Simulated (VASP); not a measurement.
Here is a VASP 6.6.1 calculation.

The input INCAR:

```
SYSTEM = LuH3
PREC     = Accurate       ! precision mode
ENCUT    = 520            ! plane-wave cutoff, eV
EDIFF    = 1E-6           ! SCF threshold, eV
ISMEAR   = 0              ! smearing method
SIGMA    = 0.01           ! smearing width, eV
LREAL    = .FALSE.        ! projectors in reciprocal space
LASPH    = .TRUE.         ! aspherical terms in the spheres
NELM     = 60             ! most SCF steps
ALGO     = Normal         ! electronic algorithm
ISIF     = 2              ! what is computed and relaxed
LWAVE    = .FALSE.        ! write WAVECAR
LCHARG   = .FALSE.        ! write CHGCAR
GGA      = PE             ! functional
NBANDS   = 38             ! bands
```

File KPOINTS:

```
regular mesh
0
G
  1 1 1
  0 0 0
```

The input POSCAR:

```
LuH3
1.0
   11.4800000000      0.0000000000      0.0000000000
    0.0000000000     12.2800000000      0.0000000000
    0.0000000000      0.0000000000     14.5400000000
Lu H
2 6
Direct
    0.5000836200      0.5001384400      0.6182434700
    0.5000836200      0.5001384400      0.3820997200
    0.6081811800      0.5001384400      0.5001719400
    0.3919860600      0.5001384400      0.5001719400
    0.5000836200      0.6338273600      0.6908521300
    0.5000836200      0.3664495100      0.6908521300
    0.5000836200      0.6338273600      0.3094910600
    0.5000836200      0.3664495100      0.3094910600
```

Potentials or basis: VASP PAW PBE potentials, release 64 (Lu, H).

Run with:

```sh
$ cat potpaw_PBE.64/Lu/POTCAR potpaw_PBE.64/H/POTCAR > POTCAR
$ mpirun -np 1 vasp_gam > vasp.out
```

Question: What does it give for the largest force?

Answer: 0.163 eV/Å.

Question: Estimate the gap between the frontier levels.

Answer: 3.10 eV.

Forces in eV/Å, atoms in the order of the input:
```
Lu   0.000  0.000 -0.123
Lu   0.000  0.000  0.123
H   -0.048  0.000  0.000
H    0.048  0.000  0.000
H    0.000 -0.142 -0.080
H    0.000  0.142 -0.080
H    0.000 -0.142  0.080
H    0.000  0.142  0.080
```

Caveat: spin-orbit coupling is left out, which moves the levels of the heavy elements.

Time and hardware: the PBE single point behind this (8 atoms in its input) took 4.8 min of wall time on one MPI rank of Intel Xeon Platinum 8559C (Emerald Rapids). The host was shared with other jobs.
